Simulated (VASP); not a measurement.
Write the native input for VASP 6.6.1 that does the following.

| Item | Value |
| --- | --- |
| Task | single point |
| Functional | PBE |
| Dispersion | D3(BJ) |
| Potentials or basis | VASP PAW PBE potentials, release 64 (W_sv, S, H) |
| Cutoff | 520 eV |
| k mesh | 3 × 3 × 2, shifted |
| Occupations | gaussian, width 0.01 eV |
| Spin | collinear spin |
| Starting moments | [0.0, 0.0, 0.0, 0.0, 0.143, 0.0, 0.143, 0.143, 0.143, 0.143, 0.143, 0.0, 0.0, 0.0, 0.0, 0.0, 0.0, 0.0, 0.0, 0.0, 0.0, 0.0, 0.0, 0.0, 0.143] μB |
| Dipole correction | no |
| Further INCAR settings | LREAL = Auto; ALGO = Normal; EDIFF = 1e-06; NBANDS = 126 |

The structure of HW8S16 (a cell with a defect) lies in POSCAR:

```
HW8S16
1.0
    6.3082133253     -0.0000000001      0.0000000000
   -3.1541066627     -5.4630729922      0.0000000000
    0.0000000000      0.0000000000    -12.1445021927
W S H
8 16 1
Direct
    0.8343587390      0.1672593676      0.2523558948
    0.3344450349      0.1672541713      0.2523552032
    0.8343669890      0.6671824645      0.2523546024
    0.3343908512      0.6672378615      0.2523534710
    0.1733801974      0.3458935661      0.7524119080
    0.6672508484      0.3336421887      0.7524217975
    0.1733700737      0.8275224051      0.7524012576
    0.6549939267      0.8275074242      0.7524114746
    0.8323672190      0.1685371127      0.8834969765
    0.3370211650      0.1685366668      0.8834998311
    0.8323370710      0.6638616287      0.8835054504
    0.3338844532      0.6669693535      0.8871948315
    0.1676740168      0.3337950218      0.3821427365
    0.6677208047      0.3339001889      0.3822769125
    0.1676721669      0.8339522253      0.3821470526
    0.6678257213      0.8339512231      0.3821453486
    0.8323804426      0.1684936871      0.6213353679
    0.3369923728      0.1685116229      0.6213280920
    0.8323703876      0.6638897647      0.6213309187
    0.3339119914      0.6669702369      0.6176131233
    0.1676718996      0.3337948861      0.1225676674
    0.6677233213      0.3339006331      0.1224372387
    0.1676685318      0.8339506100      0.1225627800
    0.6678275098      0.8339534960      0.1225645362
    0.0005982264      0.0003219377      0.7524853646
```

This cell differs from its parent crystal: with an interstitial atom, then relaxed in part.

One way to write it, as run:

INCAR

```
PREC     = Accurate       # precision mode
ENCUT    = 520            # plane-wave cutoff, eV
EDIFF    = 1E-6           # SCF threshold, eV
ISMEAR   = 0              # smearing method
SIGMA    = 0.01           # smearing width, eV
LREAL    = Auto         
LASPH    = T              # aspherical terms in the spheres
NELM     = 150            # most SCF steps
ALGO     = Normal         # electronic algorithm
ISIF     = 2              # what is computed and relaxed
LWAVE    = F              # write WAVECAR
LCHARG   = F              # write CHGCAR
ISPIN    = 2              # spin polarisation
MAGMOM   = 0 0 0 0 0.143 0 0.143 0.143 0.143 0.143 0.143 0 0 0 0 0 0 0 0 0 0 0 0 0 0.143 # initial moments
LORBIT   = 11             # projections on sites
LMAXMIX  = 4              # l up to which the mixer works
GGA      = PE             # functional
IVDW     = 12             # dispersion correction
NBANDS   = 126            # bands
LUSENCCL = F
```

KPOINTS

```
Automatic mesh
0
Gamma
  3 3 2
  0 0 0.5
```

Potentials or basis: VASP PAW PBE potentials, release 64 (W_sv, S, H).

Run with:

```console
$ cat potpaw_PBE.64/W_sv/POTCAR potpaw_PBE.64/S/POTCAR potpaw_PBE.64/H/POTCAR > POTCAR
$ mpirun -np 1 vasp_std > vasp.out
```

It gave:

```
Pressure                                              : 0.2 GPa
Largest force                                         : 0.016 eV/Å
Net moment                                            : 0.11 μB per cell
Site moments                                          : W +0.00, +0.01, +0.04 (each value once); S +0.00, -0.00 (each value once); H +0.00 μB
Valence electrons inside the program's atomic spheres : W 12.04; S 3.71, 3.72, 3.73 (each value once); H 0.59
Dispersion energy per atom                            : -0.424 eV
```

Caveat: the k points lie up to 0.38 Å⁻¹ apart; the cell differs from its parent crystal (with an interstitial atom, then relaxed in part).

Wall time 5.3 min on 1 × NVIDIA H100 80GB with 1 thread of AMD EPYC 7R13 Processor (Zen 3), with other jobs on the host, peak memory 1.9 GiB.
